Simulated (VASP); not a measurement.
# ZrS2 in VASP: single point with PBE+D4

Aim: the single point of ZrS2 with PBE+D4.

Everything below comes from runs of VASP 6.6.1. Logs are shortened: lines on timing, memory, paths and dates and some standing lists are left out, and cuts for length are marked.

**1. The cell of the first run**

The cell holds a slab with vacuum, 3 atoms: a = 3.659 Å, b = 3.659 Å, c = 24.060 Å, α = 90.00°, β = 90.00°, γ = 120.00°.

**2. Single point, PBE+D4**

File INCAR:

```
ALGO = Normal
DIPOL = 0.5 0.5 0.624
EDIFF = 1E-6
ENCUT = 400
GGA = PE
GGA_COMPAT = False
IDIPOL = 3
ISIF = 2
ISMEAR = 0
IVDW = 13
LASPH = True
LCHARG = True
LDIPOL = True
LELF = True
LREAL = False
LVACPOTAV = True
LVHAR = True
LWAVE = False
NBANDS = 19
NELM = 120
NELMDL = -8
PREC = Accurate
SIGMA = 0.04
```

File KPOINTS:

```
k-points
0
Gamma
  12 12 1
```

File POSCAR:

```
ZrS2
1.0
    3.6590792276      0.0000000000      0.0000000000
   -1.8295396138      3.1688555655      0.0000000000
    0.0000000000      0.0000000000     24.0600000000
S Zr
2 1
Direct
    0.0000000000      0.0000000000      0.5637688599
    0.3333333333      0.6666666667      0.6844098181
    0.6666666667      0.3333333333      0.6241086195
```

Potentials or basis: VASP PAW PBE potentials, release 64 (S, Zr_sv).

Started as:

```
$ cat potpaw_PBE.64/S/POTCAR potpaw_PBE.64/Zr_sv/POTCAR > POTCAR
$ mpirun -np 1 vasp_std > vasp.out
```

OUTCAR:

```text
EDIFF = 1E-6
   ENCUT = 400
   GGA = PE
   ISIF = 2
   ISMEAR = 0
   IVDW = 13
   LASPH = True
   LREAL = False
   NELM = 120
   NELMDL = -8
   PREC = Accurate

 ion  position               nearest neighbor table
   1  0.000  0.000  0.564-   3 2.56   3 2.56   3 2.56
   2  0.333  0.667  0.684-   3 2.56   3 2.56   3 2.56
   3  0.667  0.333  0.624-   2 2.56   2 2.56   2 2.56   1 2.56   1 2.56   1 2.56

  LATTYP: Found a hexagonal cell.
 ALAT       =     3.6590792276
 C/A-ratio  =     6.5754247185

  Lattice vectors:

 A1 = (   3.6590792276,   0.0000000000,   0.0000000000)
 A2 = (  -1.8295396138,   3.1688555655,   0.0000000000)
 A3 = (   0.0000000000,   0.0000000000,  24.0600000000)

Analysis of symmetry for initial positions (statically):
=====================================================================
 Subroutine PRICEL returns:
 Original cell was already a primitive cell.

 Routine SETGRP: Setting up the symmetry group for a
 hexagonal supercell.

 Subroutine GETGRP returns: Found  6 space group operations
 (whereof  6 operations were pure point group operations)
 out of a pool of 24 trial point group operations.

The static configuration has the point symmetry C_3v.

Analysis of symmetry for dynamics (positions and initial velocities):
=====================================================================
 Subroutine PRICEL returns:
 Original cell was already a primitive cell.

 Routine SETGRP: Setting up the symmetry group for a
 hexagonal supercell.

 Subroutine GETGRP returns: Found  6 space group operations
 (whereof  6 operations were pure point group operations)
 out of a pool of 24 trial point group operations.

The dynamic configuration has the point symmetry C_3v.

 Subroutine INISYM returns: Found  6 space group operations
 (whereof  6 operations are pure point group operations),
 and found     1 'primitive' translations

----------------------------------------------------------------------------------------

                                     Primitive cell

  volume of cell :     278.9780

  direct lattice vectors                    reciprocal lattice vectors
     3.659079228  0.000000000  0.000000000     0.273292798  0.157785670  0.000000000
    -1.829539614  3.168855565  0.000000000     0.000000000  0.315571341  0.000000000
     0.000000000  0.000000000 24.060000000     0.000000000  0.000000000  0.041562760

  length of vectors
     3.659079228  3.659079228 24.060000000     0.315571341  0.315571341  0.041562760

  position of ions in fractional coordinates (direct lattice)
     0.000000000  0.000000000  0.563768860
     0.333333333  0.666666667  0.684409818
     0.666666667  0.333333333  0.624108619

  ion indices of the primitive-cell ions
   primitive index   ion index
                 1           1
                 2           2
                 3           3

----------------------------------------------------------------------------------------

 KPOINTS: k-points

Automatic generation of k-mesh.
 Grid dimensions read from file:
 generate k-points for:   12   12    1

 Generating k-lattice:

  Cartesian coordinates                     Fractional coordinates (reciprocal lattice)
     0.022774400  0.013148806  0.000000000     0.083333333  0.000000000  0.000000000
     0.000000000  0.026297612  0.000000000     0.000000000  0.083333333  0.000000000
     0.000000000  0.000000000  0.041562760     0.000000000  0.000000000  1.000000000

  Length of vectors
     0.026297612  0.026297612  0.041562760

  Shift w.r.t. Gamma in fractional coordinates (k-lattice)
     0.000000000  0.000000000  0.000000000

 Subroutine IBZKPT returns following result:
 ===========================================

 Found     19 irreducible k-points:

 Following reciprocal coordinates:
            Coordinates               Weight
  0.000000  0.000000  0.000000      1.000000
  0.083333  0.000000  0.000000      6.000000
  0.166667  0.000000  0.000000      6.000000
  0.250000  0.000000  0.000000      6.000000
  0.333333  0.000000  0.000000      6.000000
  0.416667  0.000000  0.000000      6.000000
[... 11 lines left out ...]
  0.333333  0.250000  0.000000     12.000000
  0.333333  0.333333  0.000000      2.000000
   k-points           NKPTS =     19   k-points in BZ     NKDIM =     19   number of bands    NBANDS=     19
   number of dos      NEDOS =    301   number of ions     NIONS =      3
   total plane-waves  NPLWV =  92160
   dimension x,y,z NGX =    24 NGY =   24 NGZ =  160
   dimension x,y,z NGXF=    48 NGYF=   48 NGZF=  320
   ions per type =               2   1
   NGX,Y,Z   is equivalent  to a cutoff of  10.90, 10.90, 11.06 a.u.
   NGXF,Y,Z  is equivalent  to a cutoff of  21.81, 21.81, 22.11 a.u.
 SYSTEM =  unknown system
   PREC   = accura    normal or accurate (medium, high low for compatibility)
   ISTART =      0    job   : 0-new  1-cont  2-samecut
   ICHARG =      2    charge: 1-file 2-atom 10-const
   ISPIN  =      1    spin polarized calculation?
   LNONCOLLINEAR =      F non collinear calculations
   LSORBIT =      F    spin-orbit coupling
   LASPH  =      T    aspherical Exc in radial PAW
   ENCUT  =  400.0 eV  29.40 Ry    5.42 a.u.   5.97  5.97 39.24*2*pi/ulx,y,z
   NELM   =    120;   NELMIN=  2; NELMDL= -8     # of ELM steps
   EDIFF  = 0.1E-05   stopping-criterion for ELM
   LREAL  =      F    real-space projection
   EDIFFG = 0.1E-04   stopping-criterion for IOM
   NSW    =      0    number of steps for IOM
   IBRION =     -1    ionic relax: 0-MD 1-quasi-New 2-CG
   NFREE  =      0    steps in history (QN), initial steepest desc. (CG)
   ISIF   =      2    stress and relaxation
   ISYM   =      2    0-nonsym 1-usesym 2-fastsym
   POTIM  = 0.5000    time-step for ionic-motion
   TEBEG  =    0.0;   TEEND  =   0.0 temperature during run
   PSTRESS=    0.0 pullay stress
   NELECT =      24.0000    total number of electrons
   NUPDOWN=      -1.0000    fix difference up-down
   EMIN   =  10.00;   EMAX   =-10.00  energy-range for DOS
   EFERMI =   0.00;   METHOD = LEGACY
   ISMEAR =     0;   SIGMA  =   0.04  broadening in eV -4-tet -1-fermi 0-gaus
   EFERMI_NEDOS =   21; number of points for ismear=-14 and -15
   IALGO  =     38    algorithm
   IMIX   =      4    mixing-type and parameters
     AMIX     =   0.40;   BMIX     =  1.00
     AMIX_MAG =   1.60;   BMIX_MAG =  1.00
  volume/ion in A,a.u.               =      92.99       627.55
  Fermi-wavevector in a.u.,A,eV,Ry     =   0.722695  1.365696  7.106168  0.522289
  Thomas-Fermi vector in A             =   1.812723
   LORBIT       =      0    0 simple, 1 ext, 2 COOP (PROOUT), +10 PAW based schemes
   GGA     = PE    functional components
   LHFCALC =     F    Hartree Fock is set to
   AEXX    =    0.0000 exact exchange contribution
   IVDW    =    13    specifies the selected vdW correction
   LEPSILON=     F    determine dielectric tensor
   LRPA    =     F    only Hartree local field effects (RPA)
 non-spin polarized calculation
 Gauss-broadening in eV      SIGMA  =   0.04
  energy-cutoff  :      400.00
  volume of cell :      278.98
 maximum number of plane-waves:      5126
 NGX is ok and might be reduce to    24
   NGX = 11   NGY = 11   NGZ = 79

 dipolmoment           0.000000      0.000000      0.000065 electrons x Angstroem

 number of electron      24.0000006 magnetization

 dipolmoment           0.000000      0.000000     -0.000189 electrons x Angstroem

 Free energy of the ion-electron system (eV)
  ---------------------------------------------------
  ext. energy  EPLUGINS =         0.00000000
  ---------------------------------------------------
  free energy    TOTEN  =       -21.42921766 eV

  energy without entropy =      -21.42921766  energy(sigma->0) =      -21.42921766

 E-fermi :  -3.4196     XC(G=0):  -2.7465

 val. band max:       -3.7474976959   @ k =   0.0000   0.0000   0.0000
 cond. band min:      -2.6039564599   @ k =   0.5000   0.0000   0.0000
 fundamental gap:      1.1435412359
 Fermi energy:        -3.4196270311

 k-point     1 :       0.0000    0.0000    0.0000
  band No.  band energies     occupation
      1     -52.6016      2.00000
      2     -30.6678      2.00000
      3     -30.5104      2.00000
      4     -30.5104      2.00000
      5     -16.1604      2.00000
      6     -15.0047      2.00000
[... 11 lines left out ...]
     18       1.8015      0.00000
     19       2.2817      0.00000

 k-point     2 :       0.0833    0.0000    0.0000
  band No.  band energies     occupation
      1     -52.6003      2.00000
      2     -30.6638      2.00000
      3     -30.5288      2.00000
      4     -30.5143      2.00000
      5     -16.0889      2.00000
      6     -15.0155      2.00000
[... 11 lines left out ...]
     18       2.0052      0.00000
     19       2.4280      0.00000

 k-point     3 :       0.1667    0.0000    0.0000
  band No.  band energies     occupation
      1     -52.5967      2.00000
      2     -30.6531      2.00000
      3     -30.5786      2.00000
      4     -30.5250      2.00000
      5     -15.8903      2.00000
      6     -15.0433      2.00000
[... 11 lines left out ...]
     18       2.4828      0.00000
     19       2.7978      0.00000

 k-point     4 :       0.2500    0.0000    0.0000
  band No.  band energies     occupation
      1     -52.5918      2.00000
      2     -30.6489      2.00000
      3     -30.6352      2.00000
      4     -30.5397      2.00000
      5     -15.6170      2.00000
      6     -15.0688      2.00000
[... 11 lines left out ...]
     18       3.0229      0.00000
     19       3.3064      0.00000

 k-point     5 :       0.3333    0.0000    0.0000
  band No.  band energies     occupation
      1     -52.5869      2.00000
      2     -30.7127      2.00000
      3     -30.6225      2.00000
      4     -30.5542      2.00000
      5     -15.3888      2.00000
      6     -15.0263      2.00000
[... 11 lines left out ...]
     18       3.1627      0.00000
     19       3.8975      0.00000

 k-point     6 :       0.4167    0.0000    0.0000
  band No.  band energies     occupation
      1     -52.5834      2.00000
      2     -30.7604      2.00000
      3     -30.6116      2.00000
      4     -30.5648      2.00000
      5     -15.3247      2.00000
      6     -14.8722      2.00000
[... 11 lines left out ...]
     18       2.8199      0.00000
     19       3.6088      0.00000

 k-point     7 :       0.5000    0.0000    0.0000
  band No.  band energies     occupation
      1     -52.5820      2.00000
      2     -30.7777      2.00000
      3     -30.6076      2.00000
      4     -30.5687      2.00000
      5     -15.3214      2.00000
      6     -14.7901      2.00000
[... 11 lines left out ...]
     18       2.6997      0.00000
     19       3.4737      0.00000

 k-point     8 :       0.0833    0.0833    0.0000
  band No.  band energies     occupation
      1     -52.5979      2.00000
      2     -30.6565      2.00000
      3     -30.5620      2.00000
      4     -30.5226      2.00000
      5     -15.9535      2.00000
      6     -15.0351      2.00000
[... 146 lines left out ...]
 k-point    15 :       0.3333    0.1667    0.0000
  band No.  band energies     occupation
      1     -52.5820      2.00000
      2     -30.7428      2.00000
      3     -30.6104      2.00000
      4     -30.6024      2.00000
      5     -15.1971      2.00000
      6     -14.9286      2.00000
[... 11 lines left out ...]
     18       3.7689      0.00000
     19       4.2641      0.00000

 k-point    16 :       0.4167    0.1667    0.0000
  band No.  band energies     occupation
      1     -52.5809      2.00000
      2     -30.7542      2.00000
      3     -30.6119      2.00000
      4     -30.6046      2.00000
      5     -15.2000      2.00000
      6     -14.8527      2.00000
[... 11 lines left out ...]
     18       3.6630      0.00000
     19       4.1797      0.00000

 k-point    17 :       0.2500    0.2500    0.0000
  band No.  band energies     occupation
      1     -52.5820      2.00000
      2     -30.7259      2.00000
      3     -30.6238      2.00000
      4     -30.6063      2.00000
      5     -15.0912      2.00000
      6     -15.0392      2.00000
[... 11 lines left out ...]
     18       4.3166      0.00000
     19       4.4286      0.00000

 k-point    18 :       0.3333    0.2500    0.0000
  band No.  band energies     occupation
      1     -52.5803      2.00000
      2     -30.7278      2.00000
      3     -30.6497      2.00000
      4     -30.6027      2.00000
      5     -15.0858      2.00000
      6     -14.9335      2.00000
[... 11 lines left out ...]
     18       4.4596      0.00000
     19       4.7578      0.00000

 k-point    19 :       0.3333    0.3333    0.0000
  band No.  band energies     occupation
      1     -52.5796      2.00000
      2     -30.6942      2.00000
      3     -30.6941      2.00000
      4     -30.6010      2.00000
      5     -14.9918      2.00000
      6     -14.9886      2.00000
[... 11 lines left out ...]
     18       4.8979      0.00000
     19       5.3419      0.00000

------------------------ aborting loop because EDIFF is reached ----------------------------------------

 vacuum level on the upper side and lower side of the slab       (xc-potential included)        -0.113        -0.106

  DFT-D4 for vdW energy calculation

  Edisp (eV):   -0.60068

  FORCE on cell =-STRESS in cart. coord.  units (eV):
  Direction    XX          YY          ZZ          XY          YZ          ZX
  --------------------------------------------------------------------------------------
  -------------------------------------------------------------------------------------
  Total      -0.05819    -0.05819     0.00664     0.00000     0.00000     0.00000
  in kB      -0.33416    -0.33416     0.03814     0.00000     0.00000     0.00000
  external pressure =       -0.21 kB  Pullay stress =        0.00 kB

 VOLUME and BASIS-vectors are now :
 -----------------------------------------------------------------------------
  energy-cutoff  :      400.00
  volume of cell :      278.98
      direct lattice vectors                 reciprocal lattice vectors
     3.659079228  0.000000000  0.000000000     0.273292798  0.157785670  0.000000000
    -1.829539614  3.168855565  0.000000000     0.000000000  0.315571341  0.000000000
     0.000000000  0.000000000 24.060000000     0.000000000  0.000000000  0.041562760

 POSITION                                       TOTAL-FORCE (eV/Angst)
 -----------------------------------------------------------------------------------
      0.00000      0.00000     13.56428        -0.000000      0.000000     -0.010942
     -0.00000      2.11257     16.46690         0.000000     -0.000000      0.018281
      1.82954      1.05629     15.01605         0.000000     -0.000000     -0.007339
 -----------------------------------------------------------------------------------
    total drift:                               -0.000000      0.000000     -0.000101

  FREE ENERGIE OF THE ION-ELECTRON SYSTEM (eV)
  ---------------------------------------------------
  free  energy   TOTEN  =       -22.0298995187 eV

  energy  without entropy=      -22.0298995187  energy(sigma->0) =      -22.02989952

 vacuum level on the upper side and lower side of the slab         2.664         2.667
```

Run time: 91 s. Hardware: 1 thread of Intel Xeon (Emerald Rapids), shared host; peak memory 0.31 GiB.

Results:

* Free energy: -22.0299 eV
* Largest force: 0.018 eV/Å
* Band gap on the k mesh: 1.14 eV (least direct gap 1.69 eV)
* Dispersion energy per atom: -0.200 eV
* Ionisation potential of the upper face: 6.41 eV

Forces on the atoms (eV/Å):
```
S    0.000  0.000 -0.011
S    0.000  0.000  0.018
Zr   0.000  0.000 -0.007
```

Levels at points of the mesh, in eV from the valence-band top:
```tsv
k point	band 8	band 9	band 10	band 11	band 12	band 13	band 14	band 15	band 16	band 17
(0.00, 0.00, 0.00)	-2.62	-2.62	-0.85	0.00	0.00	1.69	1.69	2.61	5.26	5.26
(0.50, 0.00, 0.00)	-2.74	-2.40	-2.25	-1.16	-0.93	1.14	3.43	3.74	5.63	6.37
```
